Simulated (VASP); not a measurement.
# In2As2H in VASP: further runs

In2As2H is run at these levels: LDA; tasks: single point, relaxation of the atoms.

Everything below comes from runs of VASP 6.6.1. Logs are shortened: lines on timing, memory, paths and dates and some standing lists are left out, and cuts for length are marked.

### 1 The cell of the first run

The cell holds a slab with vacuum, 5 atoms: a = 4.268 Å, b = 4.268 Å, c = 19.356 Å, α = 90.00°, β = 90.00°, γ = 60.00°.

### 2 Single point, LDA

Contents of INCAR:

```
PREC = Accurate
ENCUT = 400
EDIFF = 1E-6
ISMEAR = 1
SIGMA = 0.1
LREAL = F
LASPH = T
NELM = 120
ALGO = Normal
ISIF = 2
LWAVE = F
LCHARG = F
LDIPOL = T
IDIPOL = 3
DIPOL = 0.5 0.5 0.507
GGA = CA
NBANDS = 26
GGA_COMPAT = F
NELMDL = -8
```

Contents of KPOINTS:

```
Automatic mesh
0
Gamma
  4 4 1
```

Contents of POSCAR:

```
In2As2H
1.0
    4.2680965312      0.0000000000      0.0000000000
    2.1340482656      3.6962800219      0.0000000000
    0.0000000000      0.0000000000     19.3561077810
In As H
2 2 1
Direct
    0.0000000000      0.0000000000      0.3564766263
    0.3333333333      0.3333333333      0.5365172762
    0.3333333333      0.3333333333      0.4014867888
    0.6666666667      0.6666666667      0.5815274387
    0.6666666667      0.6666666667      0.6604532972
```

Potentials or basis: VASP PAW LDA potentials, release 64 (In_d, As, H).

Launch:

```sh
> cat potpaw_LDA.64/In_d/POTCAR potpaw_LDA.64/As/POTCAR potpaw_LDA.64/H/POTCAR > POTCAR
> mpirun -np 1 vasp_std > vasp.out
```

OUTCAR:

```text
PREC = Accurate
   ENCUT = 400
   EDIFF = 1E-6
   ISMEAR = 1
   LREAL = F
   LASPH = T
   NELM = 120
   ISIF = 2
   GGA = CA
   NELMDL = -8

 ion  position               nearest neighbor table
   1  0.000  0.000  0.356-   3 2.61   3 2.61   3 2.61
   2  0.333  0.333  0.537-   3 2.61   4 2.61   4 2.61   4 2.61
   3  0.333  0.333  0.401-   2 2.61   1 2.61   1 2.61   1 2.61
   4  0.667  0.667  0.582-   5 1.53   2 2.61   2 2.61   2 2.61
   5  0.667  0.667  0.660-   4 1.53

  LATTYP: Found a hexagonal cell.
 ALAT       =     4.2680965313
 C/A-ratio  =     4.5350679487

  Lattice vectors:

 A1 = (  -2.1340482656,  -3.6962800219,   0.0000000000)
 A2 = (   4.2680965312,   0.0000000000,   0.0000000000)
 A3 = (   0.0000000000,   0.0000000000,  19.3561077810)

Analysis of symmetry for initial positions (statically):
=====================================================================
 Subroutine PRICEL returns:
 Original cell was already a primitive cell.

 Routine SETGRP: Setting up the symmetry group for a
 hexagonal supercell.

 Subroutine GETGRP returns: Found  6 space group operations
 (whereof  6 operations were pure point group operations)
 out of a pool of 24 trial point group operations.

The static configuration has the point symmetry C_3v.

Analysis of symmetry for dynamics (positions and initial velocities):
=====================================================================
 Subroutine PRICEL returns:
 Original cell was already a primitive cell.

 Routine SETGRP: Setting up the symmetry group for a
 hexagonal supercell.

 Subroutine GETGRP returns: Found  6 space group operations
 (whereof  6 operations were pure point group operations)
 out of a pool of 24 trial point group operations.

The dynamic configuration has the point symmetry C_3v.

 Subroutine INISYM returns: Found  6 space group operations
 (whereof  6 operations are pure point group operations),
 and found     1 'primitive' translations

----------------------------------------------------------------------------------------

                                     Primitive cell

  volume of cell :     305.3635

  direct lattice vectors                    reciprocal lattice vectors
     4.268096531  0.000000000  0.000000000     0.234296482 -0.135271137  0.000000000
     2.134048266  3.696280022  0.000000000     0.000000000  0.270542273  0.000000000
     0.000000000  0.000000000 19.356107781     0.000000000  0.000000000  0.051663279

  length of vectors
     4.268096531  4.268096531 19.356107781     0.270542273  0.270542273  0.051663279

  position of ions in fractional coordinates (direct lattice)
     0.000000000  0.000000000  0.356476626
     0.333333333  0.333333333  0.536517276
     0.333333333  0.333333333  0.401486789
     0.666666667  0.666666667  0.581527439
     0.666666667  0.666666667  0.660453297

  ion indices of the primitive-cell ions
   primitive index   ion index
                 1           1
                 2           2
                 3           3
                 4           4
                 5           5

----------------------------------------------------------------------------------------

 KPOINTS: Automatic mesh

Automatic generation of k-mesh.
 Grid dimensions read from file:
 generate k-points for:    4    4    1

 Generating k-lattice:

  Cartesian coordinates                     Fractional coordinates (reciprocal lattice)
     0.058574120 -0.033817784  0.000000000     0.250000000 -0.000000000  0.000000000
     0.000000000  0.067635568  0.000000000     0.000000000  0.250000000  0.000000000
     0.000000000  0.000000000  0.051663279     0.000000000  0.000000000  1.000000000

  Length of vectors
     0.067635568  0.067635568  0.051663279

  Shift w.r.t. Gamma in fractional coordinates (k-lattice)
     0.000000000  0.000000000  0.000000000

 Subroutine IBZKPT returns following result:
 ===========================================

 Found      4 irreducible k-points:

 Following reciprocal coordinates:
            Coordinates               Weight
  0.000000  0.000000  0.000000      1.000000
  0.250000  0.000000  0.000000      6.000000
  0.500000  0.000000  0.000000      3.000000
  0.500000  0.250000  0.000000      6.000000
   k-points           NKPTS =      4   k-points in BZ     NKDIM =      4   number of bands    NBANDS=     26
   number of dos      NEDOS =    301   number of ions     NIONS =      5
   total plane-waves  NPLWV =  98784
   dimension x,y,z NGX =    28 NGY =   28 NGZ =  126
   dimension x,y,z NGXF=    56 NGYF=   56 NGZF=  252
   ions per type =               2   2   1
   NGX,Y,Z   is equivalent  to a cutoff of  10.91, 10.91, 10.82 a.u.
   NGXF,Y,Z  is equivalent  to a cutoff of  21.81, 21.81, 21.64 a.u.
 SYSTEM =  unknown system
   PREC   = accura    normal or accurate (medium, high low for compatibility)
   ISTART =      0    job   : 0-new  1-cont  2-samecut
   ICHARG =      2    charge: 1-file 2-atom 10-const
   ISPIN  =      1    spin polarized calculation?
   LNONCOLLINEAR =      F non collinear calculations
   LSORBIT =      F    spin-orbit coupling
   LASPH  =      T    aspherical Exc in radial PAW
   ENCUT  =  400.0 eV  29.40 Ry    5.42 a.u.   6.96  6.96 31.56*2*pi/ulx,y,z
   NELM   =    120;   NELMIN=  2; NELMDL= -8     # of ELM steps
   EDIFF  = 0.1E-05   stopping-criterion for ELM
   LREAL  =      F    real-space projection
   EDIFFG = 0.1E-04   stopping-criterion for IOM
   NSW    =      0    number of steps for IOM
   IBRION =     -1    ionic relax: 0-MD 1-quasi-New 2-CG
   NFREE  =      0    steps in history (QN), initial steepest desc. (CG)
   ISIF   =      2    stress and relaxation
   ISYM   =      2    0-nonsym 1-usesym 2-fastsym
   POTIM  = 0.5000    time-step for ionic-motion
   TEBEG  =    0.0;   TEEND  =   0.0 temperature during run
   PSTRESS=    0.0 pullay stress
   NELECT =      37.0000    total number of electrons
   NUPDOWN=      -1.0000    fix difference up-down
   EMIN   =  10.00;   EMAX   =-10.00  energy-range for DOS
   EFERMI =   0.00;   METHOD = LEGACY
   ISMEAR =     1;   SIGMA  =   0.10  broadening in eV -4-tet -1-fermi 0-gaus
   EFERMI_NEDOS =   21; number of points for ismear=-14 and -15
   IALGO  =     38    algorithm
   IMIX   =      4    mixing-type and parameters
     AMIX     =   0.40;   BMIX     =  1.00
     AMIX_MAG =   1.60;   BMIX_MAG =  1.00
  volume/ion in A,a.u.               =      61.07       412.14
  Fermi-wavevector in a.u.,A,eV,Ry     =   0.810096  1.530859  8.928893  0.656255
  Thomas-Fermi vector in A             =   1.919208
   LORBIT       =      0    0 simple, 1 ext, 2 COOP (PROOUT), +10 PAW based schemes
   GGA     = CA    functional components
   LHFCALC =     F    Hartree Fock is set to
   AEXX    =    0.0000 exact exchange contribution
   IVDW    =     0    specifies the selected vdW correction
   LEPSILON=     F    determine dielectric tensor
   LRPA    =     F    only Hartree local field effects (RPA)
 non-spin polarized calculation
 Methfessel and Paxton  Order N= 1 SIGMA  =   0.10
  energy-cutoff  :      400.00
  volume of cell :      305.36
 maximum number of plane-waves:      5561
 NGX is ok and might be reduce to    28

 dipolmoment           0.000000      0.000000      0.014805 electrons x Angstroem

 number of electron      37.0000012 magnetization

 dipolmoment           0.000000      0.000000     -0.039348 electrons x Angstroem

 Free energy of the ion-electron system (eV)
  ---------------------------------------------------
  ext. energy  EPLUGINS =         0.00000000
  ---------------------------------------------------
  free energy    TOTEN  =       -19.78847621 eV

  energy without entropy =      -19.77945582  energy(sigma->0) =      -19.78546941

 E-fermi :  -0.6074     XC(G=0):  -4.2668

 val. band max:       -0.6276066945   @ k =   0.2500   0.0000   0.0000
 cond. band min:      -0.3570364070   @ k =   0.0000   0.0000   0.0000
 fundamental gap:      0.2705702875
 Fermi energy:        -0.6073916397

 k-point     1 :       0.0000    0.0000    0.0000
  band No.  band energies     occupation
      1     -15.7023      2.00000
      2     -15.6004      2.00000
      3     -15.6004      2.00000
      4     -15.4932      2.00000
      5     -15.4932      2.00000
      6     -15.3739      2.00000
[... 18 lines left out ...]
     25       2.9964      0.00000
     26       3.4630      0.00000

 k-point     2 :       0.2500    0.0000    0.0000
  band No.  band energies     occupation
      1     -15.7219      2.00000
      2     -15.6318      2.00000
      3     -15.5774      2.00000
      4     -15.5051      2.00000
      5     -15.4891      2.00000
      6     -15.4086      2.00000
[... 18 lines left out ...]
     25       3.7568      0.00000
     26       3.8967      0.00000

 k-point     3 :       0.5000    0.0000    0.0000
  band No.  band energies     occupation
      1     -15.7588      2.00000
      2     -15.6490      2.00000
      3     -15.5600      2.00000
      4     -15.5163      2.00000
      5     -15.4791      2.00000
      6     -15.4331      2.00000
[... 18 lines left out ...]
     25       4.1741      0.00000
     26       4.8917      0.00000

 k-point     4 :       0.5000    0.2500    0.0000
  band No.  band energies     occupation
      1     -15.7461      2.00000
      2     -15.6534      2.00000
      3     -15.5657      2.00000
      4     -15.5066      2.00000
      5     -15.4898      2.00000
      6     -15.4252      2.00000
[... 18 lines left out ...]
     25       3.8222      0.00000
     26       4.3687      0.00000

------------------------ aborting loop because EDIFF is reached ----------------------------------------

 vacuum level on the upper side and lower side of the slab       (xc-potential included)        -0.387         0.013

  FORCE on cell =-STRESS in cart. coord.  units (eV):
  Direction    XX          YY          ZZ          XY          YZ          ZX
  --------------------------------------------------------------------------------------
  -------------------------------------------------------------------------------------
  Total        1.8359885      1.8359885      0.0244001      0.0000000     -0.0000000      0.0000000
  in kB        9.6330411      9.6330411      0.1280221      0.0000000     -0.0000000      0.0000000
  external PRESSURE =       6.4647014 kB  Pullay stress =       0.0000000 kB

 VOLUME and BASIS-vectors are now :
 -----------------------------------------------------------------------------
  energy-cutoff  :      400.00
  volume of cell :      305.36
      direct lattice vectors                 reciprocal lattice vectors
     4.268096531  0.000000000  0.000000000     0.234296482 -0.135271137  0.000000000
     2.134048266  3.696280022  0.000000000     0.000000000  0.270542273  0.000000000
     0.000000000  0.000000000 19.356107781     0.000000000  0.000000000  0.051663279

 POSITION                                       TOTAL-FORCE (eV/Angst)
 -----------------------------------------------------------------------------------
      0.00000      0.00000      6.90000         0.000000     -0.000000     -0.076361
      2.13405      1.23209     10.38489        -0.000000      0.000000      0.001264
      2.13405      1.23209      7.77122         0.000000      0.000000      0.107328
      4.26810      2.46419     11.25611         0.000000      0.000000     -0.134390
      4.26810      2.46419     12.78381         0.000000      0.000000      0.102159
 -----------------------------------------------------------------------------------
    total drift:                                0.000000      0.000000     -0.000418

  FREE ENERGIE OF THE ION-ELECTRON SYSTEM (eV)
  ---------------------------------------------------
  free  energy   TOTEN  =       -19.7884762057 eV

  energy  without entropy=      -19.7794558184  energy(sigma->0) =      -19.78546941

 vacuum level on the upper side and lower side of the slab         2.942         3.349
```

Wall time 49 s (1 thread of Intel Xeon (Emerald Rapids), shared host); peak memory 0.24 GiB.

Results:

- Free energy: -19.7885 eV
- Largest force: 0.134 eV/Å
- Band gap on the k mesh: zero (an odd number of electrons rules out a gap without spin polarisation)

Forces on the atoms (eV/Å):
```
In   0.000  0.000 -0.076
In   0.000  0.000  0.001
As   0.000  0.000  0.107
As   0.000  0.000 -0.134
H    0.000  0.000  0.102
```

Levels at points of the mesh, in eV from the Fermi level:
| k point | band 16 | band 17 | band 18 | band 19 | band 20 | band 21 | band 22 | band 23 |
| --- | --- | --- | --- | --- | --- | --- | --- | --- |
| (0.00, 0.00, 0.00) | -1.41 | -1.02 | -0.86 | -0.86 | 0.25 | 1.33 | 2.55 | 3.51 |
| (0.50, 0.00, 0.00) | -2.91 | -2.69 | -1.97 | -0.26 | 1.28 | 1.44 | 2.52 | 3.40 |

Caveat: the k points lie up to 0.42 Å⁻¹ apart, too coarse for converged energies and pressures of a metal; spin-orbit coupling is left out, which moves the levels of the heavy elements; an odd number of electrons without spin polarisation forces a metal; a magnetic or distorted state may lie lower.

### 3 Single point, LDA

Contents of INCAR:

```
SYSTEM = In2As2H
ALGO = Normal ; DIPOL = 0.5 0.5 0.487
EDIFF = 1E-6 ; ENCUT = 400
GGA = CA ; GGA_COMPAT = .FALSE.
IDIPOL = 3 ; ISIF = 2
ISMEAR = 1 ; LASPH = .TRUE.
LCHARG = .FALSE. ; LDIPOL = .TRUE.
LREAL = .FALSE. ; LWAVE = .FALSE.
NBANDS = 26 ; NELM = 120
NELMDL = -8 ; PREC = Accurate
SIGMA = 0.1
```

Contents of KPOINTS:

```
k-points
0
G
  4 4 1
  0 0 0
```

POSCAR, as its differences from that of step 2:

```diff
@@ -12,2 +12,2 @@
     0.6666666667      0.6666666667      0.5815274387
-    0.6666666667      0.6666666667      0.6604532972
+    1.0000000000      1.0000000000      0.5585275081
```

Potentials or basis: VASP PAW LDA potentials, release 64 (In_d, As, H).

Launch:

```sh
> cat potpaw_LDA.64/In_d/POTCAR potpaw_LDA.64/As/POTCAR potpaw_LDA.64/H/POTCAR > POTCAR
> mpirun -np 1 vasp_std > vasp.out
```

It took 52 s on 1 thread of Intel Xeon (Emerald Rapids), shared host; peak memory 0.25 GiB.

The run converged. Its results:

```
Free energy            : -18.2729 eV
Largest force          : 0.855 eV/Å
Band gap on the k mesh : zero (an odd number of electrons rules out a gap without spin polarisation)
```

Forces on the atoms (eV/Å):
```
In   0.000  0.000  0.456
In   0.000  0.000  0.550
As   0.000  0.000 -0.855
As   0.000  0.000 -0.165
H    0.000  0.000  0.014
```

Levels at points of the mesh, in eV from the Fermi level:
```
           k point  band 16  band 17  band 18  band 19  band 20  band 21  band 22  band 23
(0.00, 0.00, 0.00)    -1.02    -0.34    -0.02    -0.02     0.54     1.23     3.01     3.93
(0.50, 0.00, 0.00)    -2.28    -1.37    -1.31     0.00     0.51     1.61     3.11     4.75
```

Caveat: the k points lie up to 0.42 Å⁻¹ apart, too coarse for converged energies and pressures of a metal; spin-orbit coupling is left out, which moves the levels of the heavy elements; an odd number of electrons without spin polarisation forces a metal; a magnetic or distorted state may lie lower.

### 4 Relaxation of the atoms, LDA

Contents of INCAR:

```
SYSTEM = In2As2H
PREC     = Accurate       ! precision mode
ENCUT    = 450            ! plane-wave cutoff, eV
EDIFF    = 1E-7           ! SCF threshold, eV
ISMEAR   = 1              ! smearing method
SIGMA    = 0.1            ! smearing width, eV
LREAL    = .FALSE.        ! projectors in reciprocal space
LASPH    = .TRUE.         ! aspherical terms in the spheres
NELM     = 120            ! most SCF steps
ALGO     = Normal         ! electronic algorithm
ISIF     = 2              ! what is computed and relaxed
LWAVE    = .FALSE.        ! write WAVECAR
LCHARG   = .FALSE.        ! write CHGCAR
LDIPOL   = .TRUE.       
IDIPOL   = 3            
DIPOL    = 0.5 0.5 0.504
GGA      = CA             ! functional
IBRION   = 2              ! ionic algorithm
NSW      = 45             ! ionic steps
EDIFFG   = -0.05          ! ionic threshold
GGA_COMPAT= .FALSE.      
NELMIN   = 4            
NELMDL   = -8
```

Contents of KPOINTS:

```
Automatic mesh
0
G
  4 4 1
  0 0 0
```

Contents of POSCAR:

```
In2As2H
1.0
    4.2680965312      0.0000000000      0.0000000000
    2.1340482656      3.6962800219      0.0000000000
    0.0000000000      0.0000000000     19.3561077810
In As H
2 2 1
Selective dynamics
Direct
    0.0000000000      0.0000000000      0.3564766263  F F F
    0.3333333333      0.3333333333      0.5365172762  F F F
    0.3333333333      0.3333333333      0.4014867888  F F F
    0.6666666667      0.6666666667      0.5815274387  F F F
    0.6666666667      0.6666666667      0.6435233737  T T T
```

Launch:

```sh
> cat potpaw_LDA.64/In_d/POTCAR potpaw_LDA.64/As/POTCAR potpaw_LDA.64/H/POTCAR > POTCAR
> mpirun -np 1 vasp_std > vasp.out
```

It took 2.8 min on 1 thread of Intel Xeon (Emerald Rapids), shared host; peak memory 0.28 GiB.

The run converged. Its results:

| Item | Value |
| --- | --- |
| Free energy | -19.7916 eV |
| Energy gained by relaxing | 313.8 meV/atom |
| Ionic steps | 5 |
| Band gap on the k mesh | zero (an odd number of electrons rules out a gap without spin polarisation) |

Step by step:
| step | energy change (eV) | largest force on free atoms (eV/Å) | pressure (GPa) |
| --- | --- | --- | --- |
| 1 | 0.0000 | 12.2544 | 3.21 |
| 2 | -1.2170 | 2.2237 | -0.10 |
| 3 | -1.5676 | 0.2144 | 0.71 |
| 4 | -1.5682 | 0.1638 | 0.60 |
| 5 | -1.5690 | 0.0054 | 0.65 |

Final structure:
```cif
data_structure
_symmetry_space_group_name_H-M 'P 1'
_symmetry_Int_Tables_number 1
_cell_length_a 4.2681
_cell_length_b 4.2681
_cell_length_c 19.3561
_cell_angle_alpha 90.000
_cell_angle_beta 90.000
_cell_angle_gamma 60.000
_cell_volume 305.36
loop_
_atom_site_label
_atom_site_type_symbol
_atom_site_fract_x
_atom_site_fract_y
_atom_site_fract_z
_atom_site_occupancy
In1 In 0.00000 0.00000 0.35648 1
In2 In 0.33333 0.33333 0.53652 1
As1 As 0.33333 0.33333 0.40149 1
As2 As 0.66667 0.66667 0.58153 1
H1 H 0.66667 0.66667 0.66078 1
```

Levels at points of the mesh, in eV from the Fermi level:
```csv
k point,band 17,band 18,band 19,band 20,band 21,band 22
"(0.00, 0.00, 0.00)",-1.03,-0.86,-0.86,0.25,1.33,2.54
"(0.50, 0.00, 0.00)",-2.69,-1.96,-0.26,1.28,1.44,2.52
```

Caveat: the k points lie up to 0.42 Å⁻¹ apart, too coarse for converged energies and pressures of a metal; spin-orbit coupling is left out, which moves the levels of the heavy elements; an odd number of electrons without spin polarisation forces a metal; a magnetic or distorted state may lie lower.

(Part 1 of 2 ends here.)

The gap in the log of VASP goes by the Fermi energy; the results here count the filled bands.